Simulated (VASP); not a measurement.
# AlN (P6_3mc) in VASP: single point with LDA

Aim: the single point of AlN with LDA.

Everything below comes from runs of VASP 6.6.1. Logs are shortened: lines on timing, memory, paths and dates and some standing lists are left out, and cuts for length are marked.

### 1 The cell of the first run

It takes space group P6_3mc (No. 186, hexagonal). The conventional cell has a = 3.112 Å, b = 3.112 Å, c = 4.982 Å, α = 90.00°, β = 90.00°, γ = 120.00°. Within 2.5 Å of Al (site symmetry 3m) lie 4 N at 1.89 to 1.90 Å. N (site symmetry 3m) has 4 Al at 1.89 to 1.90 Å within 2.5 Å.

### 2 Single point, LDA

Contents of INCAR:

```
SYSTEM = AlN
PREC = Accurate ; ENCUT = 600
EDIFF = 1E-6 ; ISMEAR = 0
SIGMA = 0.1 ; LREAL = .FALSE.
LASPH = .TRUE. ; NELM = 120
ALGO = Normal ; ISIF = 2
LWAVE = .FALSE. ; LCHARG = .TRUE.
GGA = CA ; LELF = .TRUE.
LVHAR = .TRUE. ; NBANDS = 16
GGA_COMPAT = .FALSE.
```

Contents of KPOINTS:

```
regular mesh
0
G
  6 6 4
  0 0 0
```

Contents of POSCAR:

```
AlN
1.0
    3.1120000000      0.0000000000      0.0000000000
   -1.5560000000      2.6950710566      0.0000000000
    0.0000000000      0.0000000000      4.9820000000
Al N
2 2
Direct
    0.3333333333      0.6666666667      0.0000000000
    0.6666666667      0.3333333333      0.5000000000
    0.3333333333      0.6666666667      0.3820000000
    0.6666666667      0.3333333333      0.8820000000
```

Potentials or basis: VASP PAW LDA potentials, release 64 (Al, N).

The run is started by

```console
cat potpaw_LDA.64/Al/POTCAR potpaw_LDA.64/N/POTCAR > POTCAR
mpirun -np 1 vasp_std > vasp.out
```

OUTCAR:

```text
SYSTEM = AlN
   PREC = Accurate
   ENCUT = 600
   EDIFF = 1E-6
   ISMEAR = 0
   LREAL = .FALSE.
   LASPH = .TRUE.
   NELM = 120
   ISIF = 2
   GGA = CA

 ion  position               nearest neighbor table
   1  0.333  0.667  0.000-   4 1.89   4 1.89   4 1.89   3 1.90   2 3.07   2 3.07   2 3.07   2 3.07
                             2 3.07   2 3.07
   2  0.667  0.333  0.500-   3 1.89   3 1.89   3 1.89   4 1.90   1 3.07   1 3.07   1 3.07   1 3.07
                             1 3.07   1 3.07
   3  0.333  0.667  0.382-   2 1.89   2 1.89   2 1.89   1 1.90
   4  0.667  0.333  0.882-   1 1.89   1 1.89   1 1.89   2 1.90

  LATTYP: Found a hexagonal cell.
 ALAT       =     3.1120000000
 C/A-ratio  =     1.6008997429

  Lattice vectors:

 A1 = (   3.1120000000,   0.0000000000,   0.0000000000)
 A2 = (  -1.5560000000,   2.6950710566,   0.0000000000)
 A3 = (   0.0000000000,   0.0000000000,   4.9820000000)

Analysis of symmetry for initial positions (statically):
=====================================================================
 Subroutine PRICEL returns:
 Original cell was already a primitive cell.

 Routine SETGRP: Setting up the symmetry group for a
 hexagonal supercell.

 Subroutine GETGRP returns: Found 12 space group operations
 (whereof  6 operations were pure point group operations)
 out of a pool of 24 trial point group operations.

The static configuration has the point symmetry C_3v.
 The point group associated with its full space group is C_6v.

Analysis of symmetry for dynamics (positions and initial velocities):
=====================================================================
 Subroutine PRICEL returns:
 Original cell was already a primitive cell.

 Routine SETGRP: Setting up the symmetry group for a
 hexagonal supercell.

 Subroutine GETGRP returns: Found 12 space group operations
 (whereof  6 operations were pure point group operations)
 out of a pool of 24 trial point group operations.

The dynamic configuration has the point symmetry C_3v.
 The point group associated with its full space group is C_6v.

 Subroutine INISYM returns: Found 12 space group operations
 (whereof  6 operations are pure point group operations),
 and found     1 'primitive' translations

----------------------------------------------------------------------------------------

                                     Primitive cell

  volume of cell :      41.7843

  direct lattice vectors                    reciprocal lattice vectors
     3.112000000  0.000000000  0.000000000     0.321336761  0.185523865  0.000000000
    -1.556000000  2.695071057  0.000000000     0.000000000  0.371047731  0.000000000
     0.000000000  0.000000000  4.982000000     0.000000000  0.000000000  0.200722601

  length of vectors
     3.112000000  3.112000000  4.982000000     0.371047731  0.371047731  0.200722601

  position of ions in fractional coordinates (direct lattice)
     0.333333333  0.666666667  0.000000000
     0.666666667  0.333333333  0.500000000
     0.333333333  0.666666667  0.382000000
     0.666666667  0.333333333  0.882000000

  ion indices of the primitive-cell ions
   primitive index   ion index
                 1           1
                 2           2
                 3           3
                 4           4

----------------------------------------------------------------------------------------

 KPOINTS: regular mesh

Automatic generation of k-mesh.
 Grid dimensions read from file:
 generate k-points for:    6    6    4

 Generating k-lattice:

  Cartesian coordinates                     Fractional coordinates (reciprocal lattice)
     0.053556127  0.030920644  0.000000000     0.166666667  0.000000000  0.000000000
     0.000000000  0.061841288  0.000000000     0.000000000  0.166666667  0.000000000
     0.000000000  0.000000000  0.050180650     0.000000000  0.000000000  0.250000000

  Length of vectors
     0.061841288  0.061841288  0.050180650

  Shift w.r.t. Gamma in fractional coordinates (k-lattice)
     0.000000000  0.000000000  0.000000000

 Subroutine IBZKPT returns following result:
 ===========================================

 Found     21 irreducible k-points:

 Following reciprocal coordinates:
            Coordinates               Weight
  0.000000  0.000000  0.000000      1.000000
  0.166667 -0.000000  0.000000      6.000000
  0.333333 -0.000000  0.000000      6.000000
  0.500000 -0.000000  0.000000      3.000000
  0.166667  0.166667  0.000000      6.000000
  0.333333  0.166667  0.000000     12.000000
[... 13 lines left out ...]
  0.333333  0.166667  0.500000     12.000000
  0.333333  0.333333  0.500000      2.000000
   k-points           NKPTS =     21   k-points in BZ     NKDIM =     21   number of bands    NBANDS=     16
   number of dos      NEDOS =    301   number of ions     NIONS =      4
   total plane-waves  NPLWV =  31360
   dimension x,y,z NGX =    28 NGY =   28 NGZ =   40
   dimension x,y,z NGXF=    56 NGYF=   56 NGZF=   80
   ions per type =               2   2
   NGX,Y,Z   is equivalent  to a cutoff of  14.96, 14.96, 13.35 a.u.
   NGXF,Y,Z  is equivalent  to a cutoff of  29.92, 29.92, 26.70 a.u.
 SYSTEM =  AlN
   PREC   = accura    normal or accurate (medium, high low for compatibility)
   ISTART =      0    job   : 0-new  1-cont  2-samecut
   ICHARG =      2    charge: 1-file 2-atom 10-const
   ISPIN  =      1    spin polarized calculation?
   LNONCOLLINEAR =      F non collinear calculations
   LSORBIT =      F    spin-orbit coupling
   LASPH  =      T    aspherical Exc in radial PAW
   ENCUT  =  600.0 eV  44.10 Ry    6.64 a.u.   6.22  6.22  9.95*2*pi/ulx,y,z
   NELM   =    120;   NELMIN=  2; NELMDL= -5     # of ELM steps
   EDIFF  = 0.1E-05   stopping-criterion for ELM
   LREAL  =      F    real-space projection
   EDIFFG = 0.1E-04   stopping-criterion for IOM
   NSW    =      0    number of steps for IOM
   IBRION =     -1    ionic relax: 0-MD 1-quasi-New 2-CG
   NFREE  =      0    steps in history (QN), initial steepest desc. (CG)
   ISIF   =      2    stress and relaxation
   ISYM   =      2    0-nonsym 1-usesym 2-fastsym
   POTIM  = 0.5000    time-step for ionic-motion
   TEBEG  =    0.0;   TEEND  =   0.0 temperature during run
   PSTRESS=    0.0 pullay stress
   NELECT =      16.0000    total number of electrons
   NUPDOWN=      -1.0000    fix difference up-down
   EMIN   =  10.00;   EMAX   =-10.00  energy-range for DOS
   EFERMI =   0.00;   METHOD = LEGACY
   ISMEAR =     0;   SIGMA  =   0.10  broadening in eV -4-tet -1-fermi 0-gaus
   EFERMI_NEDOS =   21; number of points for ismear=-14 and -15
   IALGO  =     38    algorithm
   IMIX   =      4    mixing-type and parameters
     AMIX     =   0.40;   BMIX     =  1.00
     AMIX_MAG =   1.60;   BMIX_MAG =  1.00
  volume/ion in A,a.u.               =      10.45        70.49
  Fermi-wavevector in a.u.,A,eV,Ry     =   1.188804  2.246514 19.228506  1.413255
  Thomas-Fermi vector in A             =   2.324926
   LORBIT       =      0    0 simple, 1 ext, 2 COOP (PROOUT), +10 PAW based schemes
   GGA     = CA    functional components
   LHFCALC =     F    Hartree Fock is set to
   AEXX    =    0.0000 exact exchange contribution
   IVDW    =     0    specifies the selected vdW correction
   LEPSILON=     F    determine dielectric tensor
   LRPA    =     F    only Hartree local field effects (RPA)
 non-spin polarized calculation
 Gauss-broadening in eV      SIGMA  =   0.10
  energy-cutoff  :      600.00
  volume of cell :       41.78
 maximum number of plane-waves:      1412
 NGX is ok and might be reduce to    28

 number of electron      16.0000000 magnetization

 Free energy of the ion-electron system (eV)
  ---------------------------------------------------
  ext. energy  EPLUGINS =         0.00000000
  ---------------------------------------------------
  free energy    TOTEN  =       -32.83115112 eV

  energy without entropy =      -32.83115112  energy(sigma->0) =      -32.83115112

 E-fermi :   6.3068     XC(G=0): -11.2436

 val. band max:        5.8927768146   @ k =   0.0000   0.0000   0.0000
 cond. band min:      10.1130711966   @ k =   0.0000   0.0000   0.0000
 fundamental gap:      4.2202943819
 Fermi energy:         6.3068416315

 k-point     1 :       0.0000    0.0000    0.0000
  band No.  band energies     occupation
      1      -9.1408      2.00000
      2      -6.9207      2.00000
      3      -0.1577      2.00000
      4       5.0149      2.00000
      5       5.0149      2.00000
      6       5.6706      2.00000
[... 8 lines left out ...]
     15      18.7995      0.00000
     16      18.7995      0.00000

 k-point     2 :       0.1667   -0.0000    0.0000
  band No.  band energies     occupation
      1      -8.7863      2.00000
      2      -6.7262      2.00000
      3       0.2600      2.00000
      4       3.5851      2.00000
      5       4.3890      2.00000
      6       4.6183      2.00000
[... 8 lines left out ...]
     15      18.0612      0.00000
     16      18.5042      0.00000

 k-point     3 :       0.3333   -0.0000    0.0000
  band No.  band energies     occupation
      1      -7.8657      2.00000
      2      -6.3792      2.00000
      3       1.3412      2.00000
      4       1.4213      2.00000
      5       2.5489      2.00000
      6       4.0235      2.00000
[... 8 lines left out ...]
     15      17.7836      0.00000
     16      20.0549      0.00000

 k-point     4 :       0.5000   -0.0000    0.0000
  band No.  band energies     occupation
      1      -7.1098      2.00000
      2      -6.3898      2.00000
      3       0.3910      2.00000
      4       1.6874      2.00000
      5       2.5117      2.00000
      6       3.7760      2.00000
[... 8 lines left out ...]
     15      18.5303      0.00000
     16      20.7530      0.00000

 k-point     5 :       0.1667    0.1667    0.0000
  band No.  band energies     occupation
      1      -8.1424      2.00000
      2      -6.4477      2.00000
      3       1.0485      2.00000
      4       2.4695      2.00000
      5       2.4954      2.00000
      6       4.1729      2.00000
[... 8 lines left out ...]
     15      18.2445      0.00000
     16      19.7097      0.00000

 k-point     6 :       0.3333    0.1667    0.0000
  band No.  band energies     occupation
      1      -7.1899      2.00000
      2      -6.3205      2.00000
      3       0.8864      2.00000
      4       1.9278      2.00000
      5       2.3649      2.00000
      6       3.0673      2.00000
[... 8 lines left out ...]
     15      18.1760      0.00000
     16      20.3945      0.00000
[... 210 lines left out ...]
 k-point    18 :       0.5000   -0.0000    0.5000
  band No.  band energies     occupation
      1      -6.7210      2.00000
      2      -6.7210      2.00000
      3       0.2323      2.00000
      4       0.2323      2.00000
      5       4.4043      2.00000
      6       4.4043      2.00000
[... 8 lines left out ...]
     15      18.9510      0.00000
     16      18.9510      0.00000

 k-point    19 :       0.1667    0.1667    0.5000
  band No.  band energies     occupation
      1      -7.3961      2.00000
      2      -7.3961      2.00000
      3       1.6618      2.00000
      4       1.6618      2.00000
      5       4.0330      2.00000
      6       4.0330      2.00000
[... 8 lines left out ...]
     15      18.6332      0.00000
     16      18.6332      0.00000

 k-point    20 :       0.3333    0.1667    0.5000
  band No.  band energies     occupation
      1      -6.7435      2.00000
      2      -6.7435      2.00000
      3       0.6863      2.00000
      4       0.6863      2.00000
      5       3.2291      2.00000
      6       3.2291      2.00000
[... 8 lines left out ...]
     15      19.1506      0.00000
     16      19.1506      0.00000

 k-point    21 :       0.3333    0.3333    0.5000
  band No.  band energies     occupation
      1      -6.5060      2.00000
      2      -6.5060      2.00000
      3       1.0025      2.00000
      4       1.0025      2.00000
      5       1.9780      2.00000
      6       1.9780      2.00000
[... 8 lines left out ...]
     15      19.5329      0.00000
     16      19.5329      0.00000

------------------------ aborting loop because EDIFF is reached ----------------------------------------

  FORCE on cell =-STRESS in cart. coord.  units (eV):
  Direction    XX          YY          ZZ          XY          YZ          ZX
  --------------------------------------------------------------------------------------
  -------------------------------------------------------------------------------------
  Total       -1.0974004     -1.0974004     -1.0596267      0.0000000      0.0000000      0.0000000
  in kB      -42.0786864    -42.0786864    -40.6302902      0.0000000      0.0000000      0.0000000
  external PRESSURE =     -41.5958877 kB  Pullay stress =       0.0000000 kB

 VOLUME and BASIS-vectors are now :
 -----------------------------------------------------------------------------
  energy-cutoff  :      600.00
  volume of cell :       41.78
      direct lattice vectors                 reciprocal lattice vectors
     3.112000000  0.000000000  0.000000000     0.321336761  0.185523865  0.000000000
    -1.556000000  2.695071057  0.000000000     0.000000000  0.371047731  0.000000000
     0.000000000  0.000000000  4.982000000     0.000000000  0.000000000  0.200722601

 POSITION                                       TOTAL-FORCE (eV/Angst)
 -----------------------------------------------------------------------------------
     -0.00000      1.79671      0.00000         0.000000     -0.000000      0.012507
      1.55600      0.89836      2.49100         0.000000     -0.000000      0.012507
     -0.00000      1.79671      1.90312         0.000000      0.000000     -0.012507
      1.55600      0.89836      4.39412        -0.000000     -0.000000     -0.012507
 -----------------------------------------------------------------------------------
    total drift:                               -0.000000      0.000000      0.000610

  FREE ENERGIE OF THE ION-ELECTRON SYSTEM (eV)
  ---------------------------------------------------
  free  energy   TOTEN  =       -32.8311511202 eV

  energy  without entropy=      -32.8311511202  energy(sigma->0) =      -32.83115112
```

Wall time 11 s (1 thread of Intel Xeon 8481C, shared host); peak memory 0.15 GiB.

What came out:

| Property | Result |
| --- | --- |
| Free energy | -32.8312 eV |
| Pressure | -4.2 GPa |
| Largest force | 0.013 eV/Å |
| Band gap on the k mesh | 4.22 eV |

Forces on the atoms (eV/Å):
```
Al   0.000  0.000  0.013
Al   0.000  0.000  0.013
N    0.000  0.000 -0.013
N    0.000  0.000 -0.013
```

Levels at points of the mesh, in eV from the valence-band top:
```csv
k point,band 6,band 7,band 8,band 9,band 10,band 11
"(0.00, 0.00, 0.00)",-0.22,-0.22,0.00,4.22,6.53,10.47
"(0.50, 0.00, 0.00)",-2.12,-1.81,-0.71,5.65,5.68,8.07
"(0.00, 0.00, 0.50)",-0.56,-0.56,-0.56,6.41,6.41,10.13
"(0.50, 0.00, 0.50)",-1.49,-1.38,-1.38,5.18,5.18,9.06
```

Caveat: the cell stands under tension.
